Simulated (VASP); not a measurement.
# MoS2 (R3m) in VASP: further runs, part 2 of 2

VASP 6.6.1. Earlier steps stand in the parts before.

**5. Single point, PBE (18.39 Å³/atom)**

This run uses another cell than the first one, of 18.39 Å³/atom.

INCAR reads:

```
SYSTEM = MoS2
ALGO     = Normal         ! electronic algorithm
EDIFF    = 1E-6           ! SCF threshold, eV
ENCUT    = 520            ! plane-wave cutoff, eV
GGA      = PE             ! functional
ISIF     = 2              ! what is computed and relaxed
ISMEAR   = -1             ! smearing method
LASPH    = .True.         ! aspherical terms in the spheres
LCHARG   = .True.         ! write CHGCAR
LELF     = .True.         ! ELF
LREAL    = .False.        ! projectors in reciprocal space
LVHAR    = .True.       
LWAVE    = .False.        ! write WAVECAR
NBANDS   = 20             ! bands
NELM     = 100            ! most SCF steps
PREC     = Accurate       ! precision mode
SIGMA    = 0.05           ! smearing width, eV
```

KPOINTS reads:

```
k-points
0
Gamma
  13 13 13
  0 0 0
```

POSCAR reads:

```
MoS2
1.0
    1.6023119586      0.9250952406      6.2039093722
   -1.6023119586      0.9250952406      6.2039093722
    0.0000000000     -1.8501904812      6.2039093722
Mo S
1 2
Direct
    0.0000000000      0.0000000000      0.0000000000
    0.7484000000      0.7484000000      0.7484000000
    0.5849000000      0.5849000000      0.5849000000
```

Potentials or basis: VASP PAW PBE potentials, release 64 (Mo_sv, S).

Started as:

```
$ cat potpaw_PBE.64/Mo_sv/POTCAR potpaw_PBE.64/S/POTCAR > POTCAR
$ mpirun -np 1 vasp_std > vasp.out
```

OUTCAR:

```text
SYSTEM = MoS2
   EDIFF = 1E-6
   ENCUT = 520
   GGA = PE
   ISIF = 2
   ISMEAR = -1
   LASPH = .True.
   LREAL = .False.
   NELM = 100
   PREC = Accurate

 ion  position               nearest neighbor table
   1  0.000  0.000  0.000-   2 2.40   2 2.40   2 2.40   3 2.40   3 2.40   3 2.40
   2  0.748  0.748  0.748-   1 2.40   1 2.40   1 2.40
   3  0.585  0.585  0.585-   1 2.40   1 2.40   1 2.40

  LATTYP: Found a trigonal (rhomboedric) cell.
 ALAT       =     6.4739243365
 COS(alpha) =     0.8774851014

  Lattice vectors:

 A1 = (   1.6023119586,   0.9250952406,   6.2039093722)
 A2 = (  -1.6023119586,   0.9250952406,   6.2039093722)
 A3 = (   0.0000000000,  -1.8501904812,   6.2039093722)

Analysis of symmetry for initial positions (statically):
=====================================================================
 Subroutine PRICEL returns:
 Original cell was already a primitive cell.

 Routine SETGRP: Setting up the symmetry group for a
 trigonal (rhombohedral) supercell.

 Subroutine GETGRP returns: Found  6 space group operations
 (whereof  6 operations were pure point group operations)
 out of a pool of 12 trial point group operations.

The static configuration has the point symmetry C_3v.
[... 161 lines left out ...]

 E-fermi :   7.5721     XC(G=0): -10.6038

 val. band max:        7.2640140785   @ k =   0.4615   0.4615   0.4615
 cond. band min:       8.0278193890   @ k =  -0.3077   0.3077   0.0000
 fundamental gap:      0.7638053105
 Fermi energy:         7.5721366115

 k-point     1 :       0.0000    0.0000    0.0000
  band No.  band energies     occupation
      1     -54.4050      2.00000
      2     -28.5411      2.00000
      3     -28.3692      2.00000
      4     -28.3692      2.00000
      5      -7.7865      2.00000
      6      -6.0851      2.00000
[... 541 lines left out ...]
     19      15.1587      0.00000
     20      15.6636      0.00000

 [... further k-points ...]

------------------------ aborting loop because EDIFF is reached ----------------------------------------

  FORCE on cell =-STRESS in cart. coord.  units (eV):
  Direction    XX          YY          ZZ          XY          YZ          ZX
  --------------------------------------------------------------------------------------
  -------------------------------------------------------------------------------------
  Total        0.2422627      0.2422627      2.3422787      0.0000000      0.0000000      0.0000000
  in kB        7.0347216      7.0347216     68.0140964      0.0000000      0.0000000      0.0000000
  external PRESSURE =      27.3611799 kB  Pullay stress =       0.0000000 kB

 VOLUME and BASIS-vectors are now :
 -----------------------------------------------------------------------------
  energy-cutoff  :      520.00
  volume of cell :       55.18
      direct lattice vectors                 reciprocal lattice vectors
     1.602311959  0.925095241  6.203909372     0.312049097  0.180161630  0.053729562
    -1.602311959  0.925095241  6.203909372    -0.312049097  0.180161630  0.053729562
     0.000000000 -1.850190481  6.203909372     0.000000000 -0.360323260  0.053729562

 POSITION                                       TOTAL-FORCE (eV/Angst)
 -----------------------------------------------------------------------------------
      0.00000      0.00000      0.00000         0.000000      0.000000     -0.002501
      0.00000      0.00000     13.92902         0.000000      0.000000      0.574244
      0.00000      0.00000     10.88600         0.000000      0.000000     -0.571743
 -----------------------------------------------------------------------------------
    total drift:                                0.000000      0.000000      0.000026

  FREE ENERGIE OF THE ION-ELECTRON SYSTEM (eV)
  ---------------------------------------------------
  free  energy   TOTEN  =       -21.8007989885 eV

  energy  without entropy=      -21.8007929290  energy(sigma->0) =      -21.80079596
```

OSZICAR:

```text
N       E                     dE             d eps       ncg     rms          rms(c)
DAV:   1     0.183845190254E+03    0.18385E+03   -0.13388E+04  9256   0.122E+03
DAV:   2    -0.157400313220E+02   -0.19959E+03   -0.19404E+03 11312   0.315E+02
DAV:   3    -0.232108001121E+02   -0.74708E+01   -0.74006E+01 11456   0.571E+01
DAV:   4    -0.232997593394E+02   -0.88959E-01   -0.88906E-01 11332   0.660E+00
DAV:   5    -0.233011800653E+02   -0.14207E-02   -0.14206E-02 11680   0.808E-01    0.244E+01
DAV:   6    -0.221680275874E+02    0.11332E+01   -0.10904E+01  9780   0.199E+01    0.898E+00
DAV:   7    -0.218911412790E+02    0.27689E+00   -0.36698E+00  9416   0.112E+01    0.593E+00
DAV:   8    -0.218006098750E+02    0.90531E-01   -0.47989E-01 10484   0.428E+00    0.167E+00
DAV:   9    -0.218016625520E+02   -0.10527E-02   -0.18007E-02 10724   0.855E-01    0.565E-01
DAV:  10    -0.218007908115E+02    0.87174E-03   -0.75430E-03 10332   0.577E-01    0.123E-01
DAV:  11    -0.218007972977E+02   -0.64862E-05   -0.61352E-04 10860   0.171E-01    0.703E-02
DAV:  12    -0.218007810203E+02    0.16277E-04   -0.53909E-05 10648   0.429E-02    0.176E-02
DAV:  13    -0.218007987333E+02   -0.17713E-04   -0.24974E-05  9820   0.285E-02    0.870E-03
DAV:  14    -0.218007989885E+02   -0.25523E-06   -0.11889E-06  8824   0.676E-03
   1 F= -.21800799E+02 E0= -.21800796E+02  d E =-.605951E-05
```

It took 7.6 min on 1 thread of AMD EPYC 9R45 (Zen 5), shared host; peak memory 0.44 GiB.

Results:

```
Free energy            : -21.8008 eV
Pressure               : 2.7 GPa
Largest force          : 0.574 eV/Å
Band gap on the k mesh : 0.76 eV (least direct gap 1.72 eV)
```

Forces in eV/Å, atoms in the order of the input:
```
Mo   0.000  0.000 -0.003
S    0.000  0.000  0.574
S    0.000  0.000 -0.572
```

Levels at points of the mesh, in eV from the valence-band top:
| k point | band 9 | band 10 | band 11 | band 12 | band 13 | band 14 | band 15 | band 16 | band 17 | band 18 |
| --- | --- | --- | --- | --- | --- | --- | --- | --- | --- | --- |
| (0.00, 0.00, 0.00) | -3.64 | -2.51 | -2.51 | -1.28 | -1.02 | 1.88 | 1.88 | 2.32 | 2.32 | 5.19 |

Caveat: the stress differs along the axes, from 1 to 7 GPa.

**6. Summary**

```csv
cell,gap on the mesh (eV),pressure (GPa),largest force (eV/Å)
"a = 6.259 Å, angles 28.7°, 3 atoms",0.75,21.5,2.53
"a = 6.347 Å, angles 28.7°, 3 atoms",0.76,12.8,1.66
"a = 6.411 Å, angles 28.7°, 3 atoms",0.76,7.4,1.09
"a = 6.474 Å, angles 28.7°, 3 atoms",0.76,2.7,0.57
```

Alike in all rows: task single point; level PBE; potentials or basis VASP PAW PBE potentials, release 64 (Mo_sv, S); no spin polarisation; k mesh 13 × 13 × 13; cutoff (eV) 520; smearing fermi-dirac 0.05 eV.

Caveats: forces of over 1 eV/Å act on the atoms, so gaps and moduli don't describe the material at rest (at least some runs); the stress differs along the axes, from 19 to 27 GPa (at least some runs); the stress differs along the axes, from 10 to 18 GPa (at least some runs); the stress differs along the axes, from 5 to 12 GPa (at least some runs); the stress differs along the axes, from 1 to 7 GPa (at least some runs).

Total energies depend on the potentials used, so only differences within one code and one set of settings carry meaning.
